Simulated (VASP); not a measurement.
A run of VASP 6.6.1:

Contents of INCAR:

```
SYSTEM = MnS
PREC     = Accurate       ! precision mode
ENCUT    = 500            ! plane-wave cutoff, eV
EDIFF    = 1E-6           ! SCF threshold, eV
ISMEAR   = 0              ! smearing method
SIGMA    = 0.05           ! smearing width, eV
LREAL    = .False.        ! projectors in reciprocal space
LASPH    = .True.         ! aspherical terms in the spheres
NELM     = 200            ! most SCF steps
ALGO     = Normal         ! electronic algorithm
ISIF     = 2              ! what is computed and relaxed
LWAVE    = .False.        ! write WAVECAR
LCHARG   = .True.         ! write CHGCAR
ISPIN    = 2              ! spin polarisation
MAGMOM   = 3.98 0         ! initial moments
LORBIT   = 11             ! projections on sites
LMAXMIX  = 4              ! l up to which the mixer works
GGA      = B5             ! functional
ALDAX    = 1.0          
AGGAX    = 1.0          
AGGAC    = 1.0          
ALDAC    = 0.0          
IVDW     = 12             ! dispersion correction
VDW_S6   = 1.0          
VDW_S8   = 2.6996       
VDW_A1   = 0.4298       
VDW_A2   = 4.2359       
LELF     = .True.         ! ELF
LVHAR    = .True.       
NBANDS   = 20             ! bands
GGA_COMPAT= .False.
```

KPOINTS

```
Automatic mesh
0
Gamma
  8 8 8
  0 0 0
```

The input POSCAR:

```
MnS
1.0
    0.0000000000      2.4909217555      2.4909217555
    2.4909217555      0.0000000000      2.4909217555
    2.4909217555      2.4909217555      0.0000000000
Mn S
1 1
Direct
    0.0000000000      0.0000000000      0.0000000000
    0.5000000000      0.5000000000      0.5000000000
```

Potentials or basis: VASP PAW PBE potentials, release 64 (Mn_pv, S).

Run with:

```sh
$ cat potpaw_PBE.64/Mn_pv/POTCAR potpaw_PBE.64/S/POTCAR > POTCAR
$ mpirun -np 1 vasp_std > vasp.out
```

Hardware: 1 thread of Intel Xeon 8481C, on a shared host.

How long does it take, and how much memory?

Run time: 75 s on 1 thread of Intel Xeon 8481C, with other jobs on the host, peak memory 0.19 GiB. Counts: scf iterations 15, k points 29.
